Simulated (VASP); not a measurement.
# CaB6 (Pm-3m) in VASP: further runs

CaB6 is run at these levels: PBE; tasks: single point, relaxation of cell and atoms.

All numbers are computed with VASP 6.6.1; they aren't measurements. Logs are shortened: lines on timing, memory, paths and dates and some standing lists are left out, and cuts for length are marked.

## Step 1: The cell of the first run

Symmetry: Pm-3m, No. 221, cubic system. Conventional cell: a = 4.138 Å, b = 4.138 Å, c = 4.138 Å, α = 90.00°, β = 90.00°, γ = 90.00°. Within 4.2 Å of Ca (site symmetry m-3m) lie 24 B at 3.04 Å and 6 Ca at 4.14 Å. Within 2.2 Å of B (site symmetry 4mm) lie 5 B at 1.67 to 1.75 Å.

## Step 2: Single point, PBE

Input file INCAR:

```
SYSTEM = CaB6
  ALGO = Normal
  EDIFF = 1E-7
  ENCUT = 520
  GGA = PE
  ISIF = 2
  ISMEAR = 0
  LASPH = .TRUE.
  LCHARG = .FALSE.
  LREAL = .FALSE.
  LWAVE = .FALSE.
  NBANDS = 23
  NELM = 100
  PREC = Accurate
  SIGMA = 0.1
```

Input file KPOINTS:

```
k-points
0
G
  4 4 4
  0 0 0
```

Input file POSCAR:

```
CaB6
1.0
    4.1384418300      0.0000000000      0.0000000000
    0.0000000000      4.1384418300      0.0000000000
    0.0000000000      0.0000000000      4.1384418300
Ca B
1 6
Direct
    0.0000000000      0.0000000000      0.0000000000
    0.2016845100      0.5000000000      0.5000000000
    0.5000000000      0.5000000000      0.7983154900
    0.5000000000      0.5000000000      0.2016845100
    0.5000000000      0.2016845100      0.5000000000
    0.5000000000      0.7983154900      0.5000000000
    0.7983154900      0.5000000000      0.5000000000
```

Potentials or basis: VASP PAW PBE potentials, release 64 (Ca_sv, B).

Run with:

```console
$ cat potpaw_PBE.64/Ca_sv/POTCAR potpaw_PBE.64/B/POTCAR > POTCAR
$ mpirun -np 1 vasp_std > vasp.out
```

OUTCAR:

```text
SYSTEM = CaB6
   EDIFF = 1E-7
   ENCUT = 520
   GGA = PE
   ISIF = 2
   ISMEAR = 0
   LASPH = .TRUE.
   LREAL = .FALSE.
   NELM = 100
   PREC = Accurate

 ion  position               nearest neighbor table
   1  0.000  0.000  0.000-
   2  0.202  0.500  0.500-   7 1.67   4 1.75   5 1.75   6 1.75   3 1.75
   3  0.500  0.500  0.798-   4 1.67   2 1.75   5 1.75   6 1.75   7 1.75
   4  0.500  0.500  0.202-   3 1.67   2 1.75   5 1.75   6 1.75   7 1.75
   5  0.500  0.202  0.500-   6 1.67   3 1.75   4 1.75   2 1.75   7 1.75
   6  0.500  0.798  0.500-   5 1.67   3 1.75   4 1.75   2 1.75   7 1.75
   7  0.798  0.500  0.500-   2 1.67   3 1.75   4 1.75   5 1.75   6 1.75

  LATTYP: Found a simple cubic cell.
 ALAT       =     4.1384418300

  Lattice vectors:

 A1 = (   4.1384418300,   0.0000000000,   0.0000000000)
 A2 = (   0.0000000000,   4.1384418300,   0.0000000000)
 A3 = (   0.0000000000,   0.0000000000,   4.1384418300)

Analysis of symmetry for initial positions (statically):
=====================================================================
 Subroutine PRICEL returns:
 Original cell was already a primitive cell.

 Routine SETGRP: Setting up the symmetry group for a
 simple cubic supercell.

 Subroutine GETGRP returns: Found 48 space group operations
 (whereof 48 operations were pure point group operations)
 out of a pool of 48 trial point group operations.

The static configuration has the point symmetry O_h .

Analysis of symmetry for dynamics (positions and initial velocities):
=====================================================================
 Subroutine PRICEL returns:
 Original cell was already a primitive cell.

 Routine SETGRP: Setting up the symmetry group for a
 simple cubic supercell.

 Subroutine GETGRP returns: Found 48 space group operations
 (whereof 48 operations were pure point group operations)
 out of a pool of 48 trial point group operations.

The dynamic configuration has the point symmetry O_h .

 Subroutine INISYM returns: Found 48 space group operations
 (whereof 48 operations are pure point group operations),
 and found     1 'primitive' translations

----------------------------------------------------------------------------------------

                                     Primitive cell

  volume of cell :      70.8779

  direct lattice vectors                    reciprocal lattice vectors
[... 84 lines left out ...]
   EDIFFG = 0.1E-05   stopping-criterion for IOM
   NSW    =      0    number of steps for IOM
   IBRION =     -1    ionic relax: 0-MD 1-quasi-New 2-CG
   NFREE  =      0    steps in history (QN), initial steepest desc. (CG)
   ISIF   =      2    stress and relaxation
   ISYM   =      2    0-nonsym 1-usesym 2-fastsym
   POTIM  = 0.5000    time-step for ionic-motion
   TEBEG  =    0.0;   TEEND  =   0.0 temperature during run
   PSTRESS=    0.0 pullay stress
   NELECT =      28.0000    total number of electrons
   NUPDOWN=      -1.0000    fix difference up-down
   EMIN   =  10.00;   EMAX   =-10.00  energy-range for DOS
   EFERMI =   0.00;   METHOD = LEGACY
   ISMEAR =     0;   SIGMA  =   0.10  broadening in eV -4-tet -1-fermi 0-gaus
   EFERMI_NEDOS =   21; number of points for ismear=-14 and -15
   IALGO  =     38    algorithm
   IMIX   =      4    mixing-type and parameters
     AMIX     =   0.40;   BMIX     =  1.00
     AMIX_MAG =   1.60;   BMIX_MAG =  1.00
  volume/ion in A,a.u.               =      10.13        68.33
  Fermi-wavevector in a.u.,A,eV,Ry     =   1.201224  2.269984 19.632377  1.442939
  Thomas-Fermi vector in A             =   2.337039
   LORBIT       =      0    0 simple, 1 ext, 2 COOP (PROOUT), +10 PAW based schemes
   GGA     = PE    functional components
   LHFCALC =     F    Hartree Fock is set to
   AEXX    =    0.0000 exact exchange contribution
   IVDW    =     0    specifies the selected vdW correction
   LEPSILON=     F    determine dielectric tensor
   LRPA    =     F    only Hartree local field effects (RPA)
 non-spin polarized calculation
 Gauss-broadening in eV      SIGMA  =   0.10
  energy-cutoff  :      520.00
  volume of cell :       70.88
 maximum number of plane-waves:      1935
 NGX is ok and might be reduce to    32

 number of electron      28.0000006 magnetization

 Free energy of the ion-electron system (eV)
  ---------------------------------------------------
  ext. energy  EPLUGINS =         0.00000000
  ---------------------------------------------------
  free energy    TOTEN  =       -44.97325327 eV

  energy without entropy =      -44.96928304  energy(sigma->0) =      -44.97126815

 E-fermi :   4.6751     XC(G=0): -10.5966

 val. band max:        4.6025795417   @ k =   0.5000   0.0000   0.0000
 cond. band min:       4.7372232190   @ k =   0.5000   0.0000   0.0000
 fundamental gap:      0.1346436772
 Fermi energy:         4.6751473351

 k-point     1 :       0.0000    0.0000    0.0000
  band No.  band energies     occupation
      1     -36.4044      2.00000
      2     -17.3923      2.00000
      3     -17.3923      2.00000
      4     -17.3923      2.00000
      5      -9.8148      2.00000
      6      -2.2177      2.00000
[... 249 lines left out ...]
     22      12.6575      0.00000
     23      12.6575      0.00000

------------------------ aborting loop because EDIFF is reached ----------------------------------------

  FORCE on cell =-STRESS in cart. coord.  units (eV):
  Direction    XX          YY          ZZ          XY          YZ          ZX
  --------------------------------------------------------------------------------------
  -------------------------------------------------------------------------------------
  Total        0.4323452      0.4323452      0.4323452      0.0000000      0.0000000     -0.0000000
  in kB        9.7730614      9.7730614      9.7730614      0.0000000      0.0000000     -0.0000000
  external PRESSURE =       9.7730614 kB  Pullay stress =       0.0000000 kB

 VOLUME and BASIS-vectors are now :
 -----------------------------------------------------------------------------
  energy-cutoff  :      520.00
  volume of cell :       70.88
      direct lattice vectors                 reciprocal lattice vectors
     4.138441830  0.000000000  0.000000000     0.241636838  0.000000000  0.000000000
     0.000000000  4.138441830  0.000000000     0.000000000  0.241636838  0.000000000
     0.000000000  0.000000000  4.138441830     0.000000000  0.000000000  0.241636838

 POSITION                                       TOTAL-FORCE (eV/Angst)
 -----------------------------------------------------------------------------------
      0.00000      0.00000      0.00000         0.000000     -0.000000     -0.000000
      0.83466      2.06922      2.06922        -0.136680     -0.000000     -0.000000
      2.06922      2.06922      3.30378         0.000000      0.000000      0.136680
      2.06922      2.06922      0.83466        -0.000000     -0.000000     -0.136680
      2.06922      0.83466      2.06922        -0.000000     -0.136680     -0.000000
      2.06922      3.30378      2.06922         0.000000      0.136680      0.000000
      3.30378      2.06922      2.06922         0.136680      0.000000      0.000000
 -----------------------------------------------------------------------------------
    total drift:                                0.000000     -0.000000     -0.000000

  FREE ENERGIE OF THE ION-ELECTRON SYSTEM (eV)
  ---------------------------------------------------
  free  energy   TOTEN  =       -44.9732532703 eV

  energy  without entropy=      -44.9692830354  energy(sigma->0) =      -44.97126815
```

stdout:

```text
POSCAR found type information on POSCAR CaB
 POSCAR found :  2 types and       7 ions
 scaLAPACK will be used
 LDA part: xc-table for (Slater+PW92), standard interpolation
 POSCAR, INCAR and KPOINTS ok, starting setup
 FFT: planning ... GRIDC
 FFT: planning ... GRID_SOFT
 FFT: planning ... GRID
 WAVECAR not read
 entering main loop
```

It took 21 s on 1 thread of Intel Xeon Platinum 8259CL at 2.50GHz (Skylake/Cascade Lake), shared host; peak memory 0.18 GiB.

What came out:

| Quantity | Value |
| --- | --- |
| Free energy | -44.9733 eV |
| Pressure | 1.0 GPa |
| Largest force | 0.137 eV/Å |
| Band gap on the k mesh | 0.13 eV |

Forces in eV/Å, atoms in the order of the input:
```
Ca   0.000  0.000  0.000
B   -0.137  0.000  0.000
B    0.000  0.000  0.137
B    0.000  0.000 -0.137
B    0.000 -0.137  0.000
B    0.000  0.137  0.000
B    0.137  0.000  0.000
```

Levels at points of the mesh, in eV from the valence-band top:
| k point | band 10 | band 11 | band 12 | band 13 | band 14 | band 15 | band 16 | band 17 | band 18 | band 19 |
| --- | --- | --- | --- | --- | --- | --- | --- | --- | --- | --- |
| (0.00, 0.00, 0.00) | -5.23 | -5.23 | -0.25 | -0.25 | -0.25 | 2.91 | 2.91 | 2.91 | 3.49 | 3.49 |
| (0.50, 0.00, 0.00) | -4.83 | -2.32 | -2.32 | -1.71 | 0.00 | 0.13 | 3.31 | 3.31 | 3.94 | 3.97 |
| (0.50, 0.50, 0.00) | -4.89 | -2.63 | -2.63 | -1.41 | -1.41 | 3.16 | 3.16 | 4.19 | 4.49 | 4.50 |
| (0.50, 0.50, 0.50) | -4.29 | -4.29 | -1.02 | -1.02 | -1.02 | 4.38 | 4.88 | 4.88 | 4.98 | 4.98 |

A k mesh can miss the band edges.

## Step 3: Single point, PBE

This run uses another cell than the first one, of 10.19 Å³/atom.

Input file INCAR:

```
SYSTEM = CaB6
ALGO = Normal
EDIFF = 1E-6
ENCUT = 520
GGA = PE
ISIF = 2
ISMEAR = 0
LASPH = .True.
LCHARG = .True.
LELF = .True.
LREAL = .False.
LVHAR = .True.
LWAVE = .False.
NBANDS = 23
NELM = 80
PREC = Accurate
SIGMA = 0.01
```

Input file KPOINTS:

```
k-points
0
Gamma
  8 8 8
  0 0 0
```

Input file POSCAR:

```
CaB6
1.0
    4.1475753444      0.0000000000      0.0000000000
    0.0000000000      4.1475753444      0.0000000000
    0.0000000000      0.0000000000      4.1475753444
Ca B
1 6
Direct
    0.0000000000      0.0000000000      0.0000000000
    0.2018245676      0.5000000000      0.5000000000
    0.5000000000      0.5000000000      0.7981754324
    0.5000000000      0.5000000000      0.2018245676
    0.5000000000      0.2018245676      0.5000000000
    0.5000000000      0.7981754324      0.5000000000
    0.7981754324      0.5000000000      0.5000000000
```

Potentials or basis: VASP PAW PBE potentials, release 64 (Ca_sv, B).

Run with:

```console
$ cat potpaw_PBE.64/Ca_sv/POTCAR potpaw_PBE.64/B/POTCAR > POTCAR
$ mpirun -np 1 vasp_std > vasp.out
```

OUTCAR:

```text
SYSTEM = CaB6
   EDIFF = 1E-6
   ENCUT = 520
   GGA = PE
   ISIF = 2
   ISMEAR = 0
   LASPH = .True.
   LREAL = .False.
   NELM = 80
   PREC = Accurate

 ion  position               nearest neighbor table
   1  0.000  0.000  0.000-
   2  0.202  0.500  0.500-   7 1.67   4 1.75   5 1.75   6 1.75   3 1.75
   3  0.500  0.500  0.798-   4 1.67   2 1.75   5 1.75   6 1.75   7 1.75
   4  0.500  0.500  0.202-   3 1.67   2 1.75   5 1.75   6 1.75   7 1.75
   5  0.500  0.202  0.500-   6 1.67   3 1.75   4 1.75   2 1.75   7 1.75
   6  0.500  0.798  0.500-   5 1.67   3 1.75   4 1.75   2 1.75   7 1.75
   7  0.798  0.500  0.500-   2 1.67   3 1.75   4 1.75   5 1.75   6 1.75

[... 833 lines left out ...]
  Total        0.0662988      0.0662988      0.0662988     -0.0000000     -0.0000000      0.0000000
  in kB        1.4887899      1.4887899      1.4887899     -0.0000000     -0.0000000      0.0000000
  external PRESSURE =       1.4887899 kB  Pullay stress =       0.0000000 kB

 VOLUME and BASIS-vectors are now :
 -----------------------------------------------------------------------------
  energy-cutoff  :      520.00
  volume of cell :       71.35
      direct lattice vectors                 reciprocal lattice vectors
     4.147575344  0.000000000  0.000000000     0.241104722  0.000000000  0.000000000
     0.000000000  4.147575344  0.000000000     0.000000000  0.241104722  0.000000000
     0.000000000  0.000000000  4.147575344     0.000000000  0.000000000  0.241104722

 POSITION                                       TOTAL-FORCE (eV/Angst)
 -----------------------------------------------------------------------------------
      0.00000      0.00000      0.00000        -0.000000      0.000000     -0.000000
      0.83708      2.07379      2.07379        -0.024892      0.000000     -0.000000
      2.07379      2.07379      3.31049        -0.000000      0.000000      0.024892
      2.07379      2.07379      0.83708        -0.000000      0.000000     -0.024892
      2.07379      0.83708      2.07379        -0.000000     -0.024892     -0.000000
      2.07379      3.31049      2.07379        -0.000000      0.024892     -0.000000
      3.31049      2.07379      2.07379         0.024892      0.000000     -0.000000
 -----------------------------------------------------------------------------------
    total drift:                               -0.000000     -0.000000     -0.000000

  FREE ENERGIE OF THE ION-ELECTRON SYSTEM (eV)
  ---------------------------------------------------
  free  energy   TOTEN  =       -45.0165661650 eV

  energy  without entropy=      -45.0165661631  energy(sigma->0) =      -45.01656616
```

Run time: 51 s. Hardware: 1 thread of Intel Xeon Platinum 8259CL at 2.50GHz (Skylake/Cascade Lake), shared host; peak memory 0.2 GiB.

What came out:

```
Free energy            : -45.0166 eV
Pressure               : 0.1 GPa
Largest force          : 0.025 eV/Å
Band gap on the k mesh : 0.07 eV (least direct gap 0.14 eV)
```

Forces in eV/Å, atoms in the order of the input:
```
Ca   0.000  0.000  0.000
B   -0.025  0.000  0.000
B    0.000  0.000  0.025
B    0.000  0.000 -0.025
B    0.000 -0.025  0.000
B    0.000  0.025  0.000
B    0.025  0.000  0.000
```

A k mesh can miss the band edges.

## Step 4: Relaxation of cell and atoms, PBE

Input file INCAR:

```
SYSTEM = CaB6
  ALGO = Normal
  EDIFF = 1E-6
  EDIFFG = -0.01
  ENCUT = 600
  GGA = PE
  IBRION = 2
  ISIF = 3
  ISMEAR = 0
  LASPH = .TRUE.
  LCHARG = .FALSE.
  LREAL = .FALSE.
  LWAVE = .FALSE.
  NELM = 60
  NSW = 100
  PREC = Accurate
  SIGMA = 0.01
```

Input file KPOINTS:

```
k-points
0
G
  8 8 8
  0 0 0
```

Input file POSCAR:

```
CaB6
1.0
    4.1384418300      0.0000000000      0.0000000000
    0.0000000000      4.1384418300      0.0000000000
    0.0000000000      0.0000000000      4.1384418300
Ca B
1 6
Direct
    0.0000000000      0.0000000000      0.0000000000
    0.2016845100      0.5000000000      0.5000000000
    0.5000000000      0.5000000000      0.7983154900
    0.5000000000      0.5000000000      0.2016845100
    0.5000000000      0.2016845100      0.5000000000
    0.5000000000      0.7983154900      0.5000000000
    0.7983154900      0.5000000000      0.5000000000
```

Run with:

```console
$ cat potpaw_PBE.64/Ca_sv/POTCAR potpaw_PBE.64/B/POTCAR > POTCAR
$ mpirun -np 1 vasp_std > vasp.out
```

Wall time 2.6 min (1 thread of Intel Xeon Platinum 8259CL at 2.50GHz (Skylake/Cascade Lake), shared host); peak memory 0.24 GiB.

The run converged. Its results:

```
Free energy                           : -45.0215 eV
Relaxed volume                        : 10.20 Å³/atom
Relaxed cell                          : a = 4.149 Å, b = 4.149 Å, c = 4.149 Å, α = 90.00°, β = 90.00°, γ = 90.00°
Space group after relaxing (to 0.1 Å) : Pm-3m (No. 221)
Energy gained by relaxing             : 0.3 meV/atom
Ionic steps                           : 5
Pressure after relaxing               : 0.0 GPa
Band gap on the k mesh                : 0.07 eV (least direct gap 0.15 eV)
```

Step by step:
| step | energy change (eV) | largest force (eV/Å) | pressure (GPa) | volume (Å³) |
| --- | --- | --- | --- | --- |
| 1 | 0.0000 | 0.0206 | 1.15 | 70.88 |
| 2 | -0.0011 | 0.0947 | -0.55 | 71.62 |
| 3 | -0.0017 | 0.0516 | 0.07 | 71.34 |
| 4 | -0.0015 | 0.0801 | -0.09 | 71.49 |
| 5 | -0.0018 | 0.0005 | 0.00 | 71.40 |

Final structure:
```
Ca B
1.0
     4.14858    0.00000    0.00000
     0.00000    4.14858    0.00000
     0.00000    0.00000    4.14858
Ca B
1 6
Direct
  0.00000 0.00000 0.00000
  0.20174 0.50000 0.50000
  0.50000 0.50000 0.79826
  0.50000 0.50000 0.20174
  0.50000 0.20174 0.50000
  0.50000 0.79826 0.50000
  0.79826 0.50000 0.50000
```

Levels at points of the mesh, in eV from the valence-band top:
```tsv
k point	band 11	band 12	band 13	band 14	band 15	band 16	band 17	band 18
(0.00, 0.00, 0.00)	-5.30	-0.32	-0.32	-0.32	2.82	2.82	2.82	3.36
(0.50, 0.00, 0.00)	-2.38	-2.38	-1.78	-0.08	0.07	3.19	3.19	3.84
(0.50, 0.50, 0.00)	-2.69	-2.69	-1.47	-1.47	3.07	3.07	4.04	4.34
(0.50, 0.50, 0.50)	-4.35	-1.08	-1.08	-1.08	4.24	4.72	4.72	4.81
```

A k mesh can miss the band edges.

## Step 5: The runs side by side

| task | cell | k mesh | cutoff (eV) | smearing | gap on the mesh (eV) | pressure (GPa) | largest force (eV/Å) |
| --- | --- | --- | --- | --- | --- | --- | --- |
| single point | a = 4.138 Å, 7 atoms | 4 × 4 × 4 | 520 | gaussian 0.1 eV | 0.13 | 1.0 | 0.14 |
| single point | a = 4.148 Å, 7 atoms | 8 × 8 × 8 | 520 | gaussian 0.01 eV | 0.07 | 0.1 | 0.02 |
| relaxation of cell and atoms | relaxed from a = 4.138 Å, 7 atoms | 8 × 8 × 8 | 600 | gaussian 0.01 eV | 0.07 | 0.0 | - |

Alike in all rows: level PBE; potentials or basis VASP PAW PBE potentials, release 64 (Ca_sv, B); no spin polarisation.

Absolute energies hang on the potentials; compare differences alone.
